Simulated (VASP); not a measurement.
BaTe: relaxation of shape and atoms at fixed volume with PBE

BaTe:

```
Ba Te
1.0
     4.67572    0.00000    0.00000
    -2.33786    4.04929    0.00000
     0.00000    0.00000    8.29442
Ba Te
2 2
Cartesian
  0.0000 0.0000 0.0000
  0.0000 0.0000 4.1472
  0.0000 2.6995 6.2208
  2.3379 1.3498 2.0736
```

```yaml
Program: VASP 6.6.1
Task: relaxation of shape and atoms at fixed volume
Functional: PBE
Potentials_or_basis: VASP PAW PBE potentials, release 64 (Ba_sv, Te)
Cutoff: 600 eV
k_mesh: 6 × 6 × 4
Occupations: gaussian, width 0.02 eV
Spin: no spin polarisation
Dipole_correction: no
Further_INCAR_settings: ALGO = Normal; EDIFF = 1e-06; IBRION = 2; EDIFFG = -0.01; NSW = 50; ISIF = 4
```

```
Energy gained by relaxing : 0.2 meV/atom
Ionic steps               : 3
Pressure after relaxing   : 5.2 GPa
Band gap on the k mesh    : 1.41 eV (least direct gap 1.43 eV)
```

The path:
```tsv
step	energy change (eV)	largest force (eV/Å)	pressure (GPa)	volume (Å³)
1	0.0000	0.0000	5.21	157.04
2	-0.0006	0.0000	5.20	157.04
3	-0.0009	0.0000	5.18	157.04
```

Final structure:
```cif
data_structure
_symmetry_space_group_name_H-M 'P 1'
_symmetry_Int_Tables_number 1
_cell_length_a 4.6623
_cell_length_b 4.6623
_cell_length_c 8.3421
_cell_angle_alpha 90.000
_cell_angle_beta 90.000
_cell_angle_gamma 120.000
_cell_volume 157.04
loop_
_atom_site_label
_atom_site_type_symbol
_atom_site_fract_x
_atom_site_fract_y
_atom_site_fract_z
_atom_site_occupancy
Ba1 Ba 0.00000 0.00000 0.00000 1
Ba2 Ba 0.00000 0.00000 0.50000 1
Te1 Te 0.33333 0.66667 0.75000 1
Te2 Te 0.66667 0.33333 0.25000 1
```

Levels at points of the mesh, in eV from the valence-band top:
| k point | band 14 | band 15 | band 16 | band 17 | band 18 | band 19 |
| --- | --- | --- | --- | --- | --- | --- |
| (0.00, 0.00, 0.00) | -0.32 | 0.00 | 0.00 | 1.43 | 3.01 | 3.01 |
| (0.50, 0.00, 0.00) | -1.20 | -0.79 | -0.38 | 1.41 | 2.80 | 4.55 |
| (0.00, 0.00, 0.50) | -0.71 | -0.71 | -0.71 | 2.93 | 2.93 | 3.58 |
| (0.50, 0.00, 0.50) | -1.22 | -0.92 | -0.92 | 2.29 | 2.29 | 4.39 |

Run time: 2.9 min on 1 thread of Intel(R) Xeon(R) Platinum 8488C (Sapphire Rapids), on a shared host, peak memory 0.37 GiB.

Caveat: spin-orbit coupling is left out, which moves the levels of the heavy elements. A k mesh can miss the band edges.
